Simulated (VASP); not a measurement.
# Al5As (C2) in VASP: notebook

Al5As is run at these levels: PBE; tasks: single point, relaxation of cell and atoms.

Program: VASP 6.6.1. These are calculated values, not measurements. Logs are shortened: lines on timing, memory, paths and dates and some standing lists are left out, and cuts for length are marked.

### 1 The cell of the first run

Symmetry: C2, No. 5, monoclinic system. The conventional cell has a = 8.552 Å, b = 4.981 Å, c = 5.459 Å, α = 90.00°, β = 118.37°, γ = 90.00°. Within 3.7 Å of Al (site symmetry 1) lie 10 Al at 2.84 to 3.02 Å and 2 As at 2.94 to 2.97 Å. Within 3.8 Å of Al (site symmetry 2) lie 2 As at 2.85 Å and 10 Al at 2.86 to 2.95 Å. Al (site symmetry 1) has 3 As at 2.84 to 2.88 Å and 9 Al at 2.84 to 3.02 Å within 3.7 Å. As (site symmetry 2) has 12 Al at 2.84 to 2.97 Å within 3.7 Å.

The cell was generated, and may not be a known phase.

### 2 Single point, PBE

Contents of INCAR:

```
PREC     = Accurate       # precision mode
ENCUT    = 500            # plane-wave cutoff, eV
EDIFF    = 1E-6           # SCF threshold, eV
ISMEAR   = 0              # smearing method
SIGMA    = 0.1            # smearing width, eV
LREAL    = F              # projectors in reciprocal space
LASPH    = T              # aspherical terms in the spheres
NELM     = 120            # most SCF steps
ALGO     = Normal         # electronic algorithm
ISIF     = 2              # what is computed and relaxed
LWAVE    = F              # write WAVECAR
LCHARG   = F              # write CHGCAR
GGA      = PE             # functional
NBANDS   = 19             # bands
GGA_COMPAT= F
```

Contents of KPOINTS:

```
regular mesh
0
Gamma
  4 4 4
```

Contents of POSCAR:

```
Al5As
1.0
    4.2760460478     -2.4902903147      0.0000000000
    4.2760460478      2.4902903147      0.0000000000
   -2.5941505300      0.0000000000      4.8035665798
Al As
5 1
Direct
    0.0009585138      0.3326140829      0.5034477950
    0.3327298021      0.6672701979      0.5000000000
    0.6673859171      0.9990414862      0.4965522050
    0.8294441773      0.8296938270      0.9920481165
    0.1703061730      0.1705558227      0.0079518835
    0.4991790067      0.5008209933      0.0000000000
```

Potentials or basis: VASP PAW PBE potentials, release 64 (Al, As).

The run is started by

```console
> cat potpaw_PBE.64/Al/POTCAR potpaw_PBE.64/As/POTCAR > POTCAR
> mpirun -np 1 vasp_std > vasp.out
```

OUTCAR:

```text
PREC = Accurate
   ENCUT = 500
   EDIFF = 1E-6
   ISMEAR = 0
   LREAL = F
   LASPH = T
   NELM = 120
   ISIF = 2
   GGA = PE

 ion  position               nearest neighbor table
   1  0.001  0.333  0.503-   3 2.84   5 2.84   2 2.86   2 2.86   5 2.86   2 2.87   3 2.88   3 2.88
                             4 2.88   6 2.94   6 2.97   4 3.02
   2  0.333  0.667  0.500-   6 2.85   6 2.85   1 2.86   3 2.86   1 2.86   3 2.86   3 2.87   1 2.87
                             4 2.94   5 2.94   5 2.95   4 2.95
   3  0.667  0.999  0.497-   1 2.84   4 2.84   2 2.86   2 2.86   4 2.86   2 2.87   1 2.88   1 2.88
                             5 2.88   6 2.94   6 2.97   5 3.02
   4  0.829  0.830  0.992-   6 2.84   3 2.84   5 2.86   5 2.86   3 2.86   6 2.87   5 2.87   6 2.88
                             1 2.88   2 2.94   2 2.95   1 3.02
   5  0.170  0.171  0.008-   6 2.84   1 2.84   4 2.86   4 2.86   1 2.86   6 2.87   4 2.87   6 2.88
                             3 2.88   2 2.94   2 2.95   3 3.02
   6  0.499  0.501  0.000-   4 2.84   5 2.84   2 2.85   2 2.85   5 2.87   4 2.87   4 2.88   5 2.88
                             3 2.94   1 2.94   1 2.97   3 2.97

  LATTYP: Found a base centered monoclinic cell.
 ALAT       =     8.5520920956
 B/A-ratio  =     0.5823815475
 C/A-ratio  =     0.6383574818
 COS(beta)  =    -0.4751807638

  Lattice vectors:

 A1 = (   4.2760460478,  -2.4902903147,   0.0000000000)
 A2 = (   4.2760460478,   2.4902903147,   0.0000000000)
 A3 = (  -2.5941505300,   0.0000000000,   4.8035665798)

Analysis of symmetry for initial positions (statically):
=====================================================================
 Subroutine PRICEL returns:
 Original cell was already a primitive cell.

 Routine SETGRP: Setting up the symmetry group for a
 base centered monoclinic supercell.

 Subroutine GETGRP returns: Found  2 space group operations
 (whereof  2 operations were pure point group operations)
 out of a pool of  4 trial point group operations.

The static configuration has the point symmetry C_2 .

Analysis of symmetry for dynamics (positions and initial velocities):
=====================================================================
 Subroutine PRICEL returns:
 Original cell was already a primitive cell.

 Routine SETGRP: Setting up the symmetry group for a
 base centered monoclinic supercell.

 Subroutine GETGRP returns: Found  2 space group operations
 (whereof  2 operations were pure point group operations)
 out of a pool of  4 trial point group operations.

The dynamic configuration has the point symmetry C_2 .

 Subroutine INISYM returns: Found  2 space group operations
 (whereof  2 operations are pure point group operations),
 and found     1 'primitive' translations

----------------------------------------------------------------------------------------

                                     Primitive cell

  volume of cell :     102.3025

  direct lattice vectors                    reciprocal lattice vectors
     4.276046048 -2.490290315  0.000000000     0.116930453 -0.200779803  0.063147911
     4.276046048  2.490290315  0.000000000     0.116930453  0.200779803  0.063147911
    -2.594150530  0.000000000  4.803566580     0.000000000  0.000000000  0.208178649

  length of vectors
     4.948344739  4.948344739  5.459291974     0.240775661  0.240775661  0.208178649

  position of ions in fractional coordinates (direct lattice)
     0.000958514  0.332614083  0.503447795
     0.332729802  0.667270198  0.500000000
     0.667385917  0.999041486  0.496552205
     0.829444177  0.829693827  0.992048117
     0.170306173  0.170555823  0.007951883
     0.499179007  0.500820993  0.000000000

  ion indices of the primitive-cell ions
   primitive index   ion index
                 1           1
                 2           2
                 3           3
                 4           4
                 5           5
                 6           6

----------------------------------------------------------------------------------------

 KPOINTS: regular mesh

Automatic generation of k-mesh.
 Grid dimensions read from file:
 generate k-points for:    4    4    4

 Generating k-lattice:

  Cartesian coordinates                     Fractional coordinates (reciprocal lattice)
     0.029232613 -0.050194951  0.015786978     0.250000000  0.000000000  0.000000000
     0.029232613  0.050194951  0.015786978     0.000000000  0.250000000  0.000000000
     0.000000000  0.000000000  0.052044662     0.000000000  0.000000000  0.250000000

  Length of vectors
     0.060193915  0.060193915  0.052044662

  Shift w.r.t. Gamma in fractional coordinates (k-lattice)
     0.000000000  0.000000000  0.000000000

 Subroutine IBZKPT returns following result:
 ===========================================

 Found     24 irreducible k-points:

 Following reciprocal coordinates:
            Coordinates               Weight
  0.000000  0.000000  0.000000      1.000000
  0.250000 -0.000000 -0.000000      4.000000
  0.500000 -0.000000 -0.000000      2.000000
  0.250000  0.250000  0.000000      2.000000
  0.500000  0.250000 -0.000000      4.000000
 -0.250000  0.250000  0.000000      2.000000
[... 16 lines left out ...]
 -0.250000  0.250000  0.500000      2.000000
  0.500000  0.500000  0.500000      1.000000
   k-points           NKPTS =     24   k-points in BZ     NKDIM =     24   number of bands    NBANDS=     19
   number of dos      NEDOS =    301   number of ions     NIONS =      6
   total plane-waves  NPLWV =  51840
   dimension x,y,z NGX =    36 NGY =   36 NGZ =   40
   dimension x,y,z NGXF=    72 NGYF=   72 NGZF=   80
   ions per type =               5   1
   NGX,Y,Z   is equivalent  to a cutoff of  12.09, 12.09, 12.18 a.u.
   NGXF,Y,Z  is equivalent  to a cutoff of  24.19, 24.19, 24.36 a.u.
 SYSTEM =  unknown system
   PREC   = accura    normal or accurate (medium, high low for compatibility)
   ISTART =      0    job   : 0-new  1-cont  2-samecut
   ICHARG =      2    charge: 1-file 2-atom 10-const
   ISPIN  =      1    spin polarized calculation?
   LNONCOLLINEAR =      F non collinear calculations
   LSORBIT =      F    spin-orbit coupling
   LASPH  =      T    aspherical Exc in radial PAW
   ENCUT  =  500.0 eV  36.75 Ry    6.06 a.u.   9.02  9.02  9.95*2*pi/ulx,y,z
   NELM   =    120;   NELMIN=  2; NELMDL= -5     # of ELM steps
   EDIFF  = 0.1E-05   stopping-criterion for ELM
   LREAL  =      F    real-space projection
   EDIFFG = 0.1E-04   stopping-criterion for IOM
   NSW    =      0    number of steps for IOM
   IBRION =     -1    ionic relax: 0-MD 1-quasi-New 2-CG
   NFREE  =      0    steps in history (QN), initial steepest desc. (CG)
   ISIF   =      2    stress and relaxation
   ISYM   =      2    0-nonsym 1-usesym 2-fastsym
   POTIM  = 0.5000    time-step for ionic-motion
   TEBEG  =    0.0;   TEEND  =   0.0 temperature during run
   PSTRESS=    0.0 pullay stress
   NELECT =      20.0000    total number of electrons
   NUPDOWN=      -1.0000    fix difference up-down
   EMIN   =  10.00;   EMAX   =-10.00  energy-range for DOS
   EFERMI =   0.00;   METHOD = LEGACY
   ISMEAR =     0;   SIGMA  =   0.10  broadening in eV -4-tet -1-fermi 0-gaus
   EFERMI_NEDOS =   21; number of points for ismear=-14 and -15
   IALGO  =     38    algorithm
   IMIX   =      4    mixing-type and parameters
     AMIX     =   0.40;   BMIX     =  1.00
     AMIX_MAG =   1.60;   BMIX_MAG =  1.00
  volume/ion in A,a.u.               =      17.05       115.06
  Fermi-wavevector in a.u.,A,eV,Ry     =   0.950144  1.795512 12.282981  0.902774
  Thomas-Fermi vector in A             =   2.078493
   LORBIT       =      0    0 simple, 1 ext, 2 COOP (PROOUT), +10 PAW based schemes
   GGA     = PE    functional components
   LHFCALC =     F    Hartree Fock is set to
   AEXX    =    0.0000 exact exchange contribution
   IVDW    =     0    specifies the selected vdW correction
   LEPSILON=     F    determine dielectric tensor
   LRPA    =     F    only Hartree local field effects (RPA)
 non-spin polarized calculation
 Gauss-broadening in eV      SIGMA  =   0.10
  energy-cutoff  :      500.00
  volume of cell :      102.30
 maximum number of plane-waves:      2614
   NGX = 19   NGY = 19   NGZ = 19

 number of electron      20.0000000 magnetization

 Free energy of the ion-electron system (eV)
  ---------------------------------------------------
  ext. energy  EPLUGINS =         0.00000000
  ---------------------------------------------------
  free energy    TOTEN  =       -23.05093975 eV

  energy without entropy =      -23.03743653  energy(sigma->0) =      -23.04418814

 E-fermi :   7.7485     XC(G=0): -10.2717

 val. band max:        7.7308103979   @ k =   0.5000   0.5000   0.0000
 cond. band min:       7.7568701859   @ k =  -0.2500   0.0000   0.2500
 fundamental gap:      0.0260597881
 Fermi energy:         7.7485491791

 k-point     1 :       0.0000    0.0000    0.0000
  band No.  band energies     occupation
      1      -5.1434      2.00000
      2       0.2603      2.00000
      3       2.3177      2.00000
      4       3.6620      2.00000
      5       3.6872      2.00000
      6       3.8962      2.00000
[... 11 lines left out ...]
     18      14.2228      0.00000
     19      14.8819      0.00000

 k-point     2 :       0.2500   -0.0000   -0.0000
  band No.  band energies     occupation
      1      -4.7891      2.00000
      2      -0.3978      2.00000
      3       1.7766      2.00000
      4       2.5776      2.00000
      5       3.1062      2.00000
      6       4.1835      2.00000
[... 11 lines left out ...]
     18      13.8615      0.00000
     19      14.0291      0.00000

 k-point     3 :       0.5000   -0.0000   -0.0000
  band No.  band energies     occupation
      1      -4.2785      2.00000
      2      -1.3580      2.00000
      3       1.4016      2.00000
      4       2.3738      2.00000
      5       2.7578      2.00000
      6       3.6972      2.00000
[... 434 lines left out ...]
      1      -4.0705      2.00000
      2      -0.3976      2.00000
      3      -0.1767      2.00000
      4       0.1730      2.00000
      5       3.3664      2.00000
      6       3.4381      2.00000
[... 11 lines left out ...]
     18      11.9875      0.00000
     19      12.7189      0.00000

 k-point    24 :       0.5000    0.5000    0.5000
  band No.  band energies     occupation
      1      -4.2089      2.00000
      2      -1.2960      2.00000
      3       1.2283      2.00000
      4       2.0308      2.00000
      5       2.7730      2.00000
      6       3.6014      2.00000
[... 11 lines left out ...]
     18      14.3461      0.00000
     19      14.7113      0.00000

------------------------ aborting loop because EDIFF is reached ----------------------------------------

  FORCE on cell =-STRESS in cart. coord.  units (eV):
  Direction    XX          YY          ZZ          XY          YZ          ZX
  --------------------------------------------------------------------------------------
  -------------------------------------------------------------------------------------
  Total        0.3896789     -0.5239776      1.1582676      0.0000000      0.0000000      0.7349234
  in kB        6.1028301     -8.2061064     18.1398343      0.0000000      0.0000000     11.5097667
  external PRESSURE =       5.3455194 kB  Pullay stress =       0.0000000 kB

 VOLUME and BASIS-vectors are now :
 -----------------------------------------------------------------------------
  energy-cutoff  :      500.00
  volume of cell :      102.30
      direct lattice vectors                 reciprocal lattice vectors
     4.276046048 -2.490290315  0.000000000     0.116930453 -0.200779803  0.063147911
     4.276046048  2.490290315  0.000000000     0.116930453  0.200779803  0.063147911
    -2.594150530  0.000000000  4.803566580     0.000000000  0.000000000  0.208178649

 POSITION                                       TOTAL-FORCE (eV/Angst)
 -----------------------------------------------------------------------------------
      0.12035      0.82592      2.41835         0.067529     -0.012463     -0.075173
      2.97897      0.83310      2.40178        -0.000000      0.066855      0.000000
      5.83759      0.82592      2.38522        -0.067529     -0.012463      0.075173
      4.52103      0.00062      4.76537         0.079915      0.010235     -0.002137
      1.43691      0.00062      0.03820        -0.079915      0.010235      0.002137
      4.27605      0.00409      0.00000        -0.000000     -0.062400      0.000000
 -----------------------------------------------------------------------------------
    total drift:                               -0.000000      0.000205      0.000000

  FREE ENERGIE OF THE ION-ELECTRON SYSTEM (eV)
  ---------------------------------------------------
  free  energy   TOTEN  =       -23.0509397492 eV

  energy  without entropy=      -23.0374365275  energy(sigma->0) =      -23.04418814
```

Run time: 46 s. Hardware: 1 thread of Intel Xeon 8481C, shared host; peak memory 0.23 GiB.

What came out:

```
Free energy            : -23.0509 eV
Pressure               : 0.5 GPa
Largest force          : 0.102 eV/Å
Band gap on the k mesh : zero (bands 10 and 11 overlap by 2.47 eV)
```

Forces in eV/Å, atoms in the order of the input:
```
Al   0.068 -0.012 -0.075
Al   0.000  0.067  0.000
Al  -0.068 -0.012  0.075
Al   0.080  0.010 -0.002
Al  -0.080  0.010  0.002
As   0.000 -0.062  0.000
```

Caveat: the k points lie up to 0.38 Å⁻¹ apart, too coarse for converged energies and pressures of a metal.

(Part 1 of 2 ends here.)

The gap in the log of VASP goes by the Fermi energy; the results here count the filled bands.